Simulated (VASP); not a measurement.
# Cu4Si2NiSe7 in VASP: single point with PBE

Aim: the single point of Cu4Si2NiSe7 with PBE.

Program: VASP 6.6.1. These are calculated values, not measurements. Logs are shortened: lines on timing, memory, paths and dates and some standing lists are left out, and cuts for length are marked.

### 1 The cell of the first run

The cell holds an amorphous packing of atoms, 14 atoms: a = 6.818 Å, b = 6.481 Å, c = 6.459 Å, α = 89.72°, β = 91.44°, γ = 86.77°.

### 2 Single point, PBE

File INCAR:

```
  PREC = Accurate
  ENCUT = 520
  EDIFF = 1E-6
  ISMEAR = 0
  SIGMA = 0.0303
  LREAL = F
  LASPH = T
  NELM = 60
  ALGO = Normal
  ISIF = 2
  LWAVE = F
  LCHARG = F
  GGA = PE
  NBANDS = 65
```

File KPOINTS:

```
Automatic mesh
0
Gamma
  3 3 3
  0.5 0 0
```

File POSCAR:

```
Cu4Si2NiSe7
1.0
    6.8155630000      0.1542480000      0.0543070000
    0.2161370000      6.4653710000      0.3923050000
   -0.2058000000     -0.3529750000      6.4464370000
Cu Ni Si Se
4 1 2 7
Direct
    0.3191400000      0.5648460000      0.6156720000
    0.6929000000      0.2216240000      0.7702170000
    0.6424110000      0.5520350000      0.0652340000
    0.4856420000      0.9473500000      0.5125850000
    0.9080940000      0.8597260000      0.9068000000
    0.1653980000      0.2172000000      0.4553820000
    0.7238210000      0.6062040000      0.6138720000
    0.8977940000      0.9381470000      0.4900280000
    0.1945290000      0.8898600000      0.2087880000
    0.5598480000      0.9788900000      0.0904420000
    0.8837080000      0.1968170000      0.1616740000
    0.0175760000      0.4517800000      0.8707990000
    0.9856920000      0.5649080000      0.3146880000
    0.2417780000      0.0928480000      0.8442860000
```

Potentials or basis: VASP PAW PBE potentials, release 64 (Cu, Ni, Si, Se).

On the command line:

```console
cat potpaw_PBE.64/Cu/POTCAR potpaw_PBE.64/Ni/POTCAR potpaw_PBE.64/Si/POTCAR potpaw_PBE.64/Se/POTCAR > POTCAR
mpirun -np 1 vasp_std > vasp.out
```

OUTCAR:

```text
PREC = Accurate
   ENCUT = 520
   EDIFF = 1E-6
   ISMEAR = 0
   LREAL = F
   LASPH = T
   NELM = 60
   ISIF = 2
   GGA = PE

 ion  position               nearest neighbor table
   1  0.319  0.565  0.616-   6 2.74   7 2.79
   2  0.693  0.222  0.770-   7 2.71  10 2.79   5 2.82
   3  0.642  0.552  0.065-
   4  0.486  0.947  0.513-   7 2.74   6 2.74
   5  0.908  0.860  0.907-  12 2.72   8 2.74   9 2.74  11 2.74  10 2.75   2 2.82   7 2.83  14 2.84

   6  0.165  0.217  0.455-  13 2.65   8 2.65   9 2.66  14 2.66  11 2.67   1 2.74   4 2.74
   7  0.724  0.606  0.614-   8 2.64  13 2.67   2 2.71  12 2.71   4 2.74   1 2.79   5 2.83
   8  0.898  0.938  0.490-   7 2.64   6 2.65  11 2.69  13 2.72   5 2.74   9 2.76
   9  0.195  0.890  0.209-   6 2.66  13 2.70  10 2.72  14 2.73   5 2.74   8 2.76
  10  0.560  0.979  0.090-   9 2.72  11 2.72  14 2.72   5 2.75   2 2.79
  11  0.884  0.197  0.162-   6 2.67   8 2.69  12 2.71  13 2.71  10 2.72   5 2.74
  12  0.018  0.452  0.871-  11 2.71   7 2.71  14 2.72   5 2.72
  13  0.986  0.565  0.315-   6 2.65   7 2.67   9 2.70  11 2.71   8 2.72
  14  0.242  0.093  0.844-   6 2.66  12 2.72  10 2.72   9 2.73   5 2.84

  LATTYP: Found a triclinic cell.
 ALAT       =     9.1376659875
 B/A-ratio  =     0.7092475562
 C/A-ratio  =     0.7068952460
 COS(alpha) =     0.0048342773
 COS(beta)  =     0.0221839446
 COS(gamma) =     0.6671727373

  Lattice vectors:

 A1 = (   6.5994260000,  -6.3111230000,  -0.3379980000)
 A2 = (  -0.2161370000,  -6.4653710000,  -0.3923050000)
 A3 = (   0.2058000000,   0.3529750000,  -6.4464370000)

Analysis of symmetry for initial positions (statically):
=====================================================================
 Subroutine PRICEL returns:
 Original cell was already a primitive cell.

 Routine SETGRP: Setting up the symmetry group for a
 triclinic supercell.

 Subroutine GETGRP returns: Found  1 space group operations
 (whereof  1 operations were pure point group operations)
 out of a pool of  2 trial point group operations.

The static configuration has the point symmetry C_1 .

Analysis of symmetry for dynamics (positions and initial velocities):
=====================================================================
 Subroutine PRICEL returns:
 Original cell was already a primitive cell.

 Routine SETGRP: Setting up the symmetry group for a
 triclinic supercell.

 Subroutine GETGRP returns: Found  1 space group operations
 (whereof  1 operations were pure point group operations)
 out of a pool of  2 trial point group operations.

The dynamic configuration has the point symmetry C_1 .

 Subroutine INISYM returns: Found  1 space group operations
 (whereof  1 operations are pure point group operations),
 and found     1 'primitive' translations

----------------------------------------------------------------------------------------

                                     Primitive cell

  volume of cell :     284.8477

  direct lattice vectors                    reciprocal lattice vectors
     6.815563000  0.154248000  0.054307000     0.146805052 -0.005174870  0.004403344
     0.216137000  6.465371000  0.392305000    -0.003558109  0.154283411  0.008334205
    -0.205800000 -0.352975000  6.446437000    -0.001020204 -0.009345491  0.154580168

  length of vectors
     6.817524529  6.480867271  6.459372646     0.146962213  0.154549312  0.154865773

  position of ions in fractional coordinates (direct lattice)
     0.319140000  0.564846000  0.615672000
     0.692900000  0.221624000  0.770217000
     0.642411000  0.552035000  0.065234000
     0.485642000  0.947350000  0.512585000
     0.908094000  0.859726000  0.906800000
     0.165398000  0.217200000  0.455382000
     0.723821000  0.606204000  0.613872000
     0.897794000  0.938147000  0.490028000
     0.194529000  0.889860000  0.208788000
     0.559848000  0.978890000  0.090442000
     0.883708000  0.196817000  0.161674000
     0.017576000  0.451780000  0.870799000
     0.985692000  0.564908000  0.314688000
     0.241778000  0.092848000  0.844286000

  ion indices of the primitive-cell ions
   primitive index   ion index
                 1           1
                 2           2
                 3           3
                 4           4
                 5           5
                 6           6
                 7           7
                 8           8
                 9           9
                10          10
                11          11
                12          12
                13          13
                14          14

----------------------------------------------------------------------------------------

 KPOINTS: Automatic mesh

Automatic generation of k-mesh.
 Grid dimensions read from file:
 generate k-points for:    3    3    3

 Generating k-lattice:

  Cartesian coordinates                     Fractional coordinates (reciprocal lattice)
     0.048935017 -0.001724957  0.001467781     0.333333333 -0.000000000  0.000000000
    -0.001186036  0.051427804  0.002778068    -0.000000000  0.333333333 -0.000000000
    -0.000340068 -0.003115164  0.051526723     0.000000000  0.000000000  0.333333333

  Length of vectors
     0.048987404  0.051516437  0.051621924

  Shift w.r.t. Gamma in fractional coordinates (k-lattice)
     0.500000000  0.000000000  0.000000000

 Subroutine IBZKPT returns following result:
 ===========================================

 Found     14 irreducible k-points:

 Following reciprocal coordinates:
            Coordinates               Weight
  0.166667  0.000000  0.000000      2.000000
  0.500000  0.000000  0.000000      1.000000
  0.166667  0.333333  0.000000      2.000000
  0.500000  0.333333 -0.000000      2.000000
 -0.166667  0.333333 -0.000000      2.000000
  0.166667 -0.000000  0.333333      2.000000
  0.500000 -0.000000  0.333333      2.000000
 -0.166667  0.000000  0.333333      2.000000
  0.166667  0.333333  0.333333      2.000000
  0.500000  0.333333  0.333333      2.000000
 -0.166667  0.333333  0.333333      2.000000
  0.166667 -0.333333  0.333333      2.000000
  0.500000 -0.333333  0.333333      2.000000
 -0.166667 -0.333333  0.333333      2.000000
   k-points           NKPTS =     14   k-points in BZ     NKDIM =     14   number of bands    NBANDS=     65
   number of dos      NEDOS =    301   number of ions     NIONS =     14
   total plane-waves  NPLWV = 124416
   dimension x,y,z NGX =    54 NGY =   48 NGZ =   48
   dimension x,y,z NGXF=   108 NGYF=   96 NGZF=   96
   ions per type =               4   1   2   7
   NGX,Y,Z   is equivalent  to a cutoff of  13.17, 12.31, 12.35 a.u.
   NGXF,Y,Z  is equivalent  to a cutoff of  26.34, 24.63, 24.71 a.u.
 SYSTEM =  unknown system
   PREC   = accura    normal or accurate (medium, high low for compatibility)
   ISTART =      0    job   : 0-new  1-cont  2-samecut
   ICHARG =      2    charge: 1-file 2-atom 10-const
   ISPIN  =      1    spin polarized calculation?
   LNONCOLLINEAR =      F non collinear calculations
   LSORBIT =      F    spin-orbit coupling
   LASPH  =      T    aspherical Exc in radial PAW
   ENCUT  =  520.0 eV  38.22 Ry    6.18 a.u.  12.68 12.05 12.01*2*pi/ulx,y,z
   NELM   =     60;   NELMIN=  2; NELMDL= -5     # of ELM steps
   EDIFF  = 0.1E-05   stopping-criterion for ELM
   LREAL  =      F    real-space projection
   EDIFFG = 0.1E-04   stopping-criterion for IOM
   NSW    =      0    number of steps for IOM
   IBRION =     -1    ionic relax: 0-MD 1-quasi-New 2-CG
   NFREE  =      0    steps in history (QN), initial steepest desc. (CG)
   ISIF   =      2    stress and relaxation
   ISYM   =      2    0-nonsym 1-usesym 2-fastsym
   POTIM  = 0.5000    time-step for ionic-motion
   TEBEG  =    0.0;   TEEND  =   0.0 temperature during run
   PSTRESS=    0.0 pullay stress
   NELECT =     104.0000    total number of electrons
   NUPDOWN=      -1.0000    fix difference up-down
   EMIN   =  10.00;   EMAX   =-10.00  energy-range for DOS
   EFERMI =   0.00;   METHOD = LEGACY
   ISMEAR =     0;   SIGMA  =   0.03  broadening in eV -4-tet -1-fermi 0-gaus
   EFERMI_NEDOS =   21; number of points for ismear=-14 and -15
   IALGO  =     38    algorithm
   IMIX   =      4    mixing-type and parameters
     AMIX     =   0.40;   BMIX     =  1.00
     AMIX_MAG =   1.60;   BMIX_MAG =  1.00
  volume/ion in A,a.u.               =      20.35       137.30
  Fermi-wavevector in a.u.,A,eV,Ry     =   1.170079  2.211128 18.627518  1.369084
  Thomas-Fermi vector in A             =   2.306542
   LORBIT       =      0    0 simple, 1 ext, 2 COOP (PROOUT), +10 PAW based schemes
   GGA     = PE    functional components
   LHFCALC =     F    Hartree Fock is set to
   AEXX    =    0.0000 exact exchange contribution
   IVDW    =     0    specifies the selected vdW correction
   LEPSILON=     F    determine dielectric tensor
   LRPA    =     F    only Hartree local field effects (RPA)
 non-spin polarized calculation
 Gauss-broadening in eV      SIGMA  =   0.03
  energy-cutoff  :      520.00
  volume of cell :      284.85
 maximum number of plane-waves:      7684
 NGX is ok and might be reduce to    54
   NGX = 25   NGY = 25   NGZ = 25

 number of electron     104.0000009 magnetization

 Free energy of the ion-electron system (eV)
  ---------------------------------------------------
  ext. energy  EPLUGINS =         0.00000000
  ---------------------------------------------------
  free energy    TOTEN  =       -47.62411747 eV

  energy without entropy =      -47.61756866  energy(sigma->0) =      -47.62084306

 E-fermi :   4.8636     XC(G=0):  -9.9831

 val. band max:        4.8504609162   @ k =   0.1667   0.3333   0.0000
 cond. band min:       4.8723586200   @ k =   0.1667   0.0000   0.0000
 fundamental gap:      0.0218977038
 Fermi energy:         4.8635995109

 k-point     1 :       0.1667    0.0000    0.0000
  band No.  band energies     occupation
      1     -11.3308      2.00000
      2      -9.5483      2.00000
      3      -9.2391      2.00000
      4      -8.6856      2.00000
      5      -8.3211      2.00000
      6      -7.7988      2.00000
[... 56 lines left out ...]
     63       8.0142      0.00000
     64       8.4146      0.00000

 k-point     2 :       0.5000    0.0000    0.0000
  band No.  band energies     occupation
      1     -11.2323      2.00000
      2      -9.8522      2.00000
      3      -9.2343      2.00000
      4      -8.6655      2.00000
      5      -8.3054      2.00000
      6      -7.5107      2.00000
[... 56 lines left out ...]
     63       8.0002      0.00000
     64       8.0966      0.00000

 k-point     3 :       0.1667    0.3333    0.0000
  band No.  band energies     occupation
      1     -11.0898      2.00000
      2     -10.1199      2.00000
      3      -9.3254      2.00000
      4      -8.5118      2.00000
      5      -8.0775      2.00000
      6      -7.9292      2.00000
[... 726 lines left out ...]
     63       8.0273      0.00000
     64       8.4472      0.00000

 k-point    14 :      -0.1667   -0.3333    0.3333
  band No.  band energies     occupation
      1     -10.9828      2.00000
      2     -10.0858      2.00000
      3      -9.4937      2.00000
      4      -8.6728      2.00000
      5      -8.0987      2.00000
      6      -7.8313      2.00000
[... 56 lines left out ...]
     63       8.0290      0.00000
     64       8.3188      0.00000
 [bands above 64 left out]

------------------------ aborting loop because EDIFF is reached ----------------------------------------

  FORCE on cell =-STRESS in cart. coord.  units (eV):
  Direction    XX          YY          ZZ          XY          YZ          ZX
  --------------------------------------------------------------------------------------
  -------------------------------------------------------------------------------------
  Total       -3.2691119     -1.0058653     -0.8922030      0.4547000     -3.2514036     -0.6925546
  in kB      -18.3877108     -5.6576710     -5.0183567      2.5575422    -18.2881068     -3.8953982
  external PRESSURE =      -9.6879129 kB  Pullay stress =       0.0000000 kB

 VOLUME and BASIS-vectors are now :
 -----------------------------------------------------------------------------
  energy-cutoff  :      520.00
  volume of cell :      284.85
      direct lattice vectors                 reciprocal lattice vectors
     6.815563000  0.154248000  0.054307000     0.146805052 -0.005174870  0.004403344
     0.216137000  6.465371000  0.392305000    -0.003558109  0.154283411  0.008334205
    -0.205800000 -0.352975000  6.446437000    -0.001020204 -0.009345491  0.154580168

 POSITION                                       TOTAL-FORCE (eV/Angst)
 -----------------------------------------------------------------------------------
      2.17050      3.48385      4.20781         0.358490     -0.144024     -0.024657
      4.61189      1.26789      5.08973        -0.065987      0.162705     -0.132712
      4.48428      3.64518      0.67198         0.627989      0.489700     -0.386646
      3.40919      6.01895      3.70237         0.027745     -0.196246      0.145377
      6.18837      5.37844      6.23222        -0.268599      0.052612     -0.414473
      1.08051      1.26905      3.02978         0.636508     -0.114370      0.560962
      4.93794      3.81430      4.23441        -0.374222     -0.284607      0.720523
      6.22089      6.03098      3.57573        -1.093381      0.991205      2.264198
      1.47519      5.70958      1.70560         0.985187     -0.488731      0.189723
      4.00864      6.38332      0.99746         0.915244     -1.206741     -0.505408
      6.03223      1.35174      1.16743        -1.527306      0.299320     -0.816515
      0.03823      2.61627      5.79174         0.084571      1.530817     -1.364672
      6.77538      3.69330      2.30376        -0.743251     -0.487506      1.003855
      1.49417      0.33958      5.49219         0.437011     -0.604135     -1.239556
 -----------------------------------------------------------------------------------
    total drift:                               -0.001225      0.001759      0.001259

  FREE ENERGIE OF THE ION-ELECTRON SYSTEM (eV)
  ---------------------------------------------------
  free  energy   TOTEN  =       -47.6241174662 eV

  energy  without entropy=      -47.6175686620  energy(sigma->0) =      -47.62084306
```

Run time: 6.7 min. Hardware: 1 thread of Intel Xeon Platinum 8488C (Sapphire Rapids), shared host; peak memory 0.48 GiB.

What came out:

```
Free energy            : -47.6241 eV
Pressure               : -1.0 GPa
Largest force          : 2.703 eV/Å
Band gap on the k mesh : zero (band 52 reaches 4.90 eV, above the bottom of band 53 at 4.80 eV)
```

Forces on the atoms (eV/Å):
```
Cu   0.358 -0.144 -0.025
Cu  -0.066  0.163 -0.133
Cu   0.628  0.490 -0.387
Cu   0.028 -0.196  0.145
Ni  -0.269  0.053 -0.414
Si   0.637 -0.114  0.561
Si  -0.374 -0.285  0.721
Se  -1.093  0.991  2.264
Se   0.985 -0.489  0.190
Se   0.915 -1.207 -0.505
Se  -1.527  0.299 -0.817
Se   0.085  1.531 -1.365
Se  -0.743 -0.488  1.004
Se   0.437 -0.604 -1.240
```

Stress tensor (GPa, compression positive):
```
-1.84  0.26 -0.39
 0.26 -0.57 -1.83
-0.39 -1.83 -0.50
```

Levels at points of the mesh, in eV from the Fermi level:
| k point | band 48 | band 49 | band 50 | band 51 | band 52 | band 53 | band 54 | band 55 | band 56 | band 57 |
| --- | --- | --- | --- | --- | --- | --- | --- | --- | --- | --- |
| (0.50, 0.00, 0.00) | -1.01 | -0.61 | -0.39 | -0.36 | -0.13 | 0.11 | 0.22 | 0.55 | 0.83 | 1.19 |

Caveat: the run has no spin polarisation. Spin polarisation is off, so any magnetic state and its effect on volume and gap are missing.
